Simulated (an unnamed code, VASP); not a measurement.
## Two plane-wave programs on InPd

```
CELL_PARAMETERS angstrom
0.00000 2.74607 2.74607
2.74607 0.00000 2.74607
2.74607 2.74607 0.00000
ATOMIC_POSITIONS crystal
In 0.00000 0.00000 0.00000
Pd 0.50000 0.50000 0.50000
```

Alike in both runs: functional PBEsol-based screened hybrid with a share of 0.25 of exact exchange and HFSCREEN = 0.207; k mesh 4 × 4 × 4; occupations fermi-dirac, width 0.05 eV; no spin polarisation.

|  | VASP | unnamed code |
| --- | --- | --- |
| version | VASP 6.6.1 | unnamed code |
| potentials or method | VASP PAW PBE potentials, release 64 (In_d, Pd) | unnamed-code PAW |
| plane-wave cutoff (eV) | 520 | 420 |
| valence electrons in the cell | 23 | 31 |
| task | single point | band structure |

|  | VASP | unnamed code | unnamed code less VASP |
| --- | --- | --- | --- |
| gap on the k mesh at the Fermi level (eV) | none | none | - |
| pressure (GPa) | -7.1 | -7.4 | -0.25 |

VASP's potentials were made for PBE, not for PBEsol-based screened hybrid. A gap of «none» marks a metal or a gap that the smearing closes. VASP's potentials hold 23 valence electrons a cell and the unnamed code's 31, so a difference there can come from the potentials and not from the codes.

The k mesh is coarse, so the values compare programs but aren't converged.

Run times:

|  | VASP | unnamed code |
| --- | --- | --- |
| wall time | not given | 24 s |
| run on | 1 core | 2 threads |
| processor | Intel Xeon Platinum 8259CL (Skylake/Cascade Lake) | AMD EPYC 7R13 (Zen 3) |
| GPUs | none | 1 NVIDIA H100 GPU |
| launch command | `mpirun -np 1 vasp_std > vasp.out` | not recorded |

Each time is that of a single run on a shared host, so it is rough. A time includes anything else that the run computed. The unnamed code was a development build.
